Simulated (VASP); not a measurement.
Input of a VASP 6.6.1 run:

The input INCAR:

```
PREC = Accurate
ENCUT = 600
EDIFF = 1E-6
ISMEAR = -1
SIGMA = 0.1
LREAL = F
LASPH = T
NELM = 200
ALGO = Normal
ISIF = 2
LWAVE = F
LCHARG = F
ISPIN = 2
MAGMOM = 0 2.5
LORBIT = 11
LMAXMIX = 4
GGA = PS
NBANDS = 20
GGA_COMPAT = F
```

Contents of KPOINTS:

```
regular mesh
0
Gamma
  3 3 3
```

The input POSCAR:

```
HfCo
1.0
    3.1640000000      0.0000000000      0.0000000000
    0.0000000000      3.1640000000      0.0000000000
    0.0000000000      0.0000000000      3.1640000000
Hf Co
1 1
Direct
    0.5000000000      0.5000000000      0.5000000000
    0.0000000000      0.0000000000      0.0000000000
```

Potentials or basis: VASP PAW PBE potentials, release 64 (Hf_pv, Co).

Launch:

```sh
$ cat potpaw_PBE.64/Hf_pv/POTCAR potpaw_PBE.64/Co/POTCAR > POTCAR
$ mpirun -np 1 vasp_std > vasp.out
```

(1) Predict the site moments.

(2) What does it give for the net moment?

(3) Predict the pressure.

## Answers

(1) Hf -0.15; Co -0.77 μB.

(2) -0.96 μB per cell.

(3) -9.1 GPa.

Caveat: the k points lie up to 0.66 Å⁻¹ apart; the PAW data sets were made with another functional, which shifts forces and pressure a little.

Cost: the PBEsol single point behind this (2 atoms in its input) took 36 s (wall time) on one MPI rank of Intel Xeon 8259CL. The host was shared with other jobs, which can slow a run.
